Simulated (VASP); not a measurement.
Runs of VASP 6.6.1 on Mn. The structure is that of space group Im-3m (No. 229), or close to it. The cells are those of the table. 

| task | cell | k mesh | cutoff (eV) | gap on the mesh (eV) | pressure (GPa) |
| --- | --- | --- | --- | --- | --- |
| single point | a = 2.442 Å, angles 109.5°, 1 atom | 15 × 15 × 15 | 520 | none | 0.1 |
| single point | a = 2.409 Å, angles 109.5°, 1 atom | 18 × 18 × 18 | 520 | none | 11.2 |
| single point | a = 2.340 Å, angles 109.5°, 1 atom | 18 × 18 × 18 | 520 | none | (b) |
| single point | a = 2.375 Å, angles 109.5°, 1 atom | 18 × 18 × 18 | 520 | none | 25.0 |
| relaxation of cell and atoms | relaxed from a = 2.481 Å, angles 109.5°, 1 atom | 15 × 15 × 15 | 600 | none | 0.0 |
| single point | a = 2.442 Å, angles 109.5°, 1 atom | 18 × 18 × 18 | 520 | none | 0.1 |
| single point | a = 2.536 Å, angles 109.5°, 1 atom | 18 × 18 × 18 | 520 | none | (a) |
| single point | a = 2.506 Å, angles 109.5°, 1 atom | 18 × 18 × 18 | 520 | none | -15.8 |

Alike in all rows: level BLYP; potentials or basis VASP PAW PBE potentials, release 64 (Mn_pv); no spin polarisation; smearing fermi-dirac 0.1 eV.

Problem. Fill in the values left out.

Solution. (a) -21.4; (b) 42.4.

Caveats: the PAW data sets were made with another functional, which shifts forces and pressure a little; the run has no spin polarisation.

A gap of «none» marks levels without a gap at the run's occupations.

Wall time of the runs: BLYP single point (6 runs), 13 to 24 s each; BLYP cell relaxation, 46 s. They ran on one MPI rank of Intel Xeon Platinum 8375C (Ice Lake). Launch command: `mpirun -np 1 vasp_std > vasp.out`. This isn't a like-for-like benchmark. The hosts were shared, so the times are rough.
